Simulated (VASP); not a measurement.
The system is GaAs.

```
Ga As
1.0
     0.00000    2.82700    2.82700
     2.82700    0.00000    2.82700
     2.82700    2.82700    0.00000
Ga As
1 1
Direct
  0.00000 0.00000 0.00000
  0.25500 0.25500 0.25500
```

```yaml
Program: VASP 6.6.1
Task: relaxation of the atoms
Functional: HSE06
Potentials_or_basis: VASP PAW PBE potentials, release 64 (Ga_d, As)
Cutoff: 450 eV
k_mesh: 2 × 2 × 2
Occupations: fermi-dirac, width 0.1 eV
Spin: no spin polarisation
```

At the start: pressure 6.5 GPa; volume 22.59 Å³/atom.

Task: Where does the relaxation end?

Result: Over 3 steps the energy falls by 6.1 meV/atom at a fixed cell; space group F-43m (No. 216, to 0.1 Å) before and after.

The path:
| step | energy change (eV) | largest force (eV/Å) | pressure (GPa) |
| --- | --- | --- | --- |
| 1 | 0.0000 | 0.4800 | 6.47 |
| 2 | -0.0121 | 0.0286 | 6.39 |
| 3 | -0.0121 | 0.0002 | 6.39 |

Final structure:
```yaml
crystal:
  lattice:
    - [0.00000, 2.82700, 2.82700]
    - [2.82700, 0.00000, 2.82700]
    - [2.82700, 2.82700, 0.00000]
  atoms:
    - { symbol: Ga, position: [0.00250, 0.00250, 0.00250] }
    - { symbol: As, position: [0.25250, 0.25250, 0.25250] }
```

Caveat: the k points lie up to 0.96 Å⁻¹ apart, too coarse for converged energies, forces and pressures; the PAW data sets were made with another functional, which shifts forces and pressure a little.

Run time: the HSE06 relaxation behind this (2 atoms in its input) took 3 min of wall time on one MPI rank of Intel Xeon 8481C. Launch command: `mpirun -np 1 vasp_std > vasp.out`. The host was shared with other jobs.
